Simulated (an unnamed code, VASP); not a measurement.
## Sc in VASP and in the unnamed code

POSCAR

```
Sc
1.0
    4.7645124357      0.0000000000      0.0000000000
   -2.3822562178      4.1261888060      0.0000000000
    0.0000000000      0.0000000000      2.9460598310
Sc
3
Direct
    0.0000000000      0.0000000000      0.0000000000
    0.3333333333      0.6666666667      0.5000000000
    0.6666666667      0.3333333333      0.5000000000
```

INCAR.step1

```
SYSTEM = Sc
ALGO = Normal ; EDIFF = 1E-4
ENCUT = 600 ; GGA = PE
ISMEAR = 0 ; LASPH = .TRUE.
LCHARG = .FALSE. ; LREAL = .FALSE.
LWAVE = .TRUE. ; NELM = 80
PREC = Accurate ; SIGMA = 0.1
```

File INCAR.step2:

```
SYSTEM = Sc
ALGO = Normal ; EDIFF = 1E-7
EDIFFG = -0.05 ; ENCUT = 600
IBRION = 2 ; ISIF = 3
ISMEAR = 0 ; ISTART = 1
LASPH = .TRUE. ; LCHARG = .FALSE.
LMIXTAU = .TRUE. ; LREAL = .FALSE.
LWAVE = .FALSE. ; METAGGA = R2SCAN
NELM = 80 ; NSW = 80
PREC = Accurate ; SIGMA = 0.1
```

The input KPOINTS:

```
k-points
0
G
  6 6 6
  0 0 0
```

Input for the unnamed code:

```yaml
crystal:
  lattice:
    - [4.7645124357, 0.0, 0.0]
    - [-2.3822562178, 4.126188806, 0.0]
    - [0.0, 0.0, 2.946059831]
  atoms:
    - { symbol: Sc, position: [0.0, 0.0, 0.0] }
    - { symbol: Sc, position: [0.3333333333, 0.6666666667, 0.5] }
    - { symbol: Sc, position: [0.6666666667, 0.3333333333, 0.5] }
basis:
  ecutwfc: 500
kpoints:
  mp_grid: { grid: [6, 6, 6] }
hamiltonian:
  xc: r2scan
scf:
  occupations: { method: gaussian, width: 0.1 }
output:
  forces: true
  stress: true
  eigenvalues: true
relax:
  adjacent_minimum: "off"
  f_tol: 0.05
  max_steps: 60
  cell: { stress_tol: 0.5 }
```

Alike in both runs: task relaxation of cell and atoms; functional r2SCAN; k mesh 6 × 6 × 6; occupations gaussian, width 0.1 eV; no spin polarisation.

|  | VASP | unnamed code |
| --- | --- | --- |
| version | VASP 6.6.1 | unnamed code |
| potentials or method | VASP PAW PBE potentials, release 64 (Sc_sv) | scalar-relativistic, plane waves, PAW |
| plane-wave cutoff (eV) | 600 | 500 |
| valence electrons in the cell | 33 | 33 |

```csv
,VASP,unnamed code,unnamed code less VASP
"gap on the k mesh at the Fermi level, each at its own relaxed structure (eV)",none,none,-
relaxed volume (Å³/atom),24.76,24.57,-0.194
relaxed length of the cell vector where the two differ most in proportion (Å),5.161,5.137,-0.0244
```

VASP's potentials were made for PBE, not for r2SCAN. A gap of «none» marks a metal or a gap that the smearing closes.

Noted on VASP's run: the volume moved by over 15 %.

How long it took:

- unnamed code: 23 s of wall time on 1 thread of a virtual AMD Turin (Zen 5), started by `dft run input.yaml --threads 1 --pin off --max-ram 2560MiB --backend cpu --events-out ev --progress --plain --runs-dir out`.

Each time is that of a single run on a shared host, so it is rough. The unnamed code's time covers its whole relaxation, of 5 steps. The unnamed code was a development build.
